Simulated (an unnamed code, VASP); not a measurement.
This is a calculation of SiNi3 for the unnamed code.

File input.yaml:

```yaml
crystal:
  lattice:
    - [1.2928041287, 0.7464008117, 7.661989331]
    - [-1.2928041287, 0.7464008117, 7.661989331]
    - [0.0, -1.4928016234, 7.661989331]
  atoms:
    - { symbol: Ni, position: [0.254733, 0.254733, 0.254733], spin: 1.0 }
    - { symbol: Ni, position: [0.5, 0.5, 0.5], spin: -1.0 }
    - { symbol: Ni, position: [0.745267, 0.745267, 0.745267], spin: 1.0 }
    - { symbol: Si, position: [0.0, 0.0, 0.0] }
hamiltonian:
  xc: pbesol
  pseudopotentials: { kind: paw }
magnetization:
  spin_polarized: true
kpoints:
  mp_grid: { grid: [12, 12, 12] }
scf:
  occupations: { method: fermi_dirac, width: 0.05 }
output:
  forces: true
  stress: true
  eigenvalues: true
```

Potentials or basis: unnamed-code PAW.

The run is started by

```bash
$ dft run input.yaml --threads 2 --pin off --max-ram 5632MiB --backend cpu --events-out ev --progress --plain --runs-dir out
```

Question: Set up the same calculation for VASP 6.6.1. Potentials there: VASP PAW PBE potentials, release 64 (Ni, Si).

Answer: As run (the cutoff follows the program's own potentials):

INCAR

```
SYSTEM = SiNi3
PREC = Accurate
ENCUT = 520
EDIFF = 1E-6
ISMEAR = -1
SIGMA = 0.05
LREAL = .False.
LASPH = .True.
NELM = 150
ALGO = Normal
ISIF = 2
LWAVE = .False.
LCHARG = .False.
ISPIN = 2
MAGMOM = 1 -1 1 0
LORBIT = 11
LMAXMIX = 4
GGA = PS
NBANDS = 29
```

Contents of KPOINTS:

```
regular mesh
0
Gamma
  12 12 12
  0 0 0
```

File POSCAR:

```
SiNi3
1.0
    1.2928041287      0.7464008117      7.6619893310
   -1.2928041287      0.7464008117      7.6619893310
    0.0000000000     -1.4928016234      7.6619893310
Ni Si
3 1
Direct
    0.2547330000      0.2547330000      0.2547330000
    0.5000000000      0.5000000000      0.5000000000
    0.7452670000      0.7452670000      0.7452670000
    0.0000000000      0.0000000000      0.0000000000
```

Potentials or basis: VASP PAW PBE potentials, release 64 (Ni, Si).

Run with:

```bash
$ cat potpaw_PBE.64/Ni/POTCAR potpaw_PBE.64/Si/POTCAR > POTCAR
$ mpirun -np 1 vasp_std > vasp.out
```

Both were run:

|  | VASP | unnamed code | unnamed code less VASP |
| --- | --- | --- | --- |
| gap on the k mesh at the Fermi level (eV) | none | none | - |
| pressure (GPa) | -5.9 | -6.3 | -0.38 |
| traceless stress, the component that is largest in VASP (GPa) | -0.79 | -0.84 | -0.054 |
| rms of the force components (eV/Å) | 0.010 | 0.024 | +0.0143 |
| net moment per atom (μB) | 0.10 | 0.12 | +0.016 |
| size of the moment on the site where the two differ most (μB) | 0.31 | 0.36 | +0.050 |

VASP's potentials were made for PBE, not for PBEsol. Site moments also hang on the region over which each program counts them. Atom by atom the forces differ by 0.014 eV/Å (rms over components). A gap of «none» marks a metal or a gap that the smearing closes. With one functional, cell and mesh, what is left measures potentials, basis and numerics. VASP's potentials hold 34 valence electrons a cell and the unnamed code's 58, so a difference there can come from the potentials and not from the codes.

Run times:

|  | unnamed code | VASP |
| --- | --- | --- |
| wall time | 40 s | not given |
| run on | 2 threads | 1 core |
| processor | Arm Neoverse V2 | Intel Xeon Platinum 8488C (Sapphire Rapids) |
| launch command | `dft run input.yaml --threads 2 --pin off --max-ram 5632MiB --backend cpu --events-out ev --progress --plain --runs-dir out` | `mpirun -np 1 vasp_std > vasp.out` |

Each time is that of a single run on a shared host, so it is rough. A time includes anything else that the run computed. The unnamed code was a development build. These times show the scale of the cost.
